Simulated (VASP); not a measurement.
Input of a VASP 6.6.1 run:

The input INCAR:

```
SYSTEM = V3Si
ALGO = Normal
EDIFF = 1E-7
EDIFFG = -0.003
ENCUT = 500
GGA = PE
GGA_COMPAT = .False.
IBRION = 2
ISIF = 3
ISMEAR = 0
KPAR = 4
LASPH = .True.
LCHARG = .False.
LREAL = .False.
LWAVE = .False.
NELM = 120
NELMIN = 4
NSW = 80
PREC = Accurate
SIGMA = 0.1
```

File KPOINTS:

```
k-points
0
Gamma
  16 16 16
  0 0 0
```

Contents of POSCAR:

```
V3Si
1.0
    4.7250000000      0.0000000000      0.0000000000
    0.0000000000      4.7250000000      0.0000000000
    0.0000000000      0.0000000000      4.7250000000
Si V
2 6
Direct
    0.0000000000      0.0000000000      0.0000000000
    0.5000000000      0.5000000000      0.5000000000
    0.2500000000      0.0000000000      0.5000000000
    0.7500000000      0.0000000000      0.5000000000
    0.5000000000      0.2500000000      0.0000000000
    0.5000000000      0.7500000000      0.0000000000
    0.0000000000      0.5000000000      0.2500000000
    0.0000000000      0.5000000000      0.7500000000
```

Potentials or basis: VASP PAW PBE potentials, release 64 (Si, V_sv).

Run with:

```sh
$ cat potpaw_PBE.64/Si/POTCAR potpaw_PBE.64/V_sv/POTCAR > POTCAR
$ mpirun -np 4 vasp_std > vasp.out
```

Problem. Predict the space group after relaxing (to 0.1 Å).

Solution. Pm-3n (No. 223).

Problem. What does it give for the relaxed cell?

Solution. a = 4.703 Å, b = 4.703 Å, c = 4.703 Å, α = 90.00°, β = 90.00°, γ = 90.00°.

Final structure:
```
Si V
1.0
     4.70259    0.00000    0.00000
     0.00000    4.70259    0.00000
     0.00000    0.00000    4.70259
Si V
2 6
Direct
  0.00000 0.00000 0.00000
  0.50000 0.50000 0.50000
  0.25000 0.00000 0.50000
  0.75000 0.00000 0.50000
  0.50000 0.25000 0.00000
  0.50000 0.75000 0.00000
  0.00000 0.50000 0.25000
  0.00000 0.50000 0.75000
```

The PBE cell relaxation behind this (8 atoms in its input) took 4 min of wall time on 4 MPI ranks of Intel Xeon 6975P-C (Granite Rapids). The host was shared, so the time is rough.
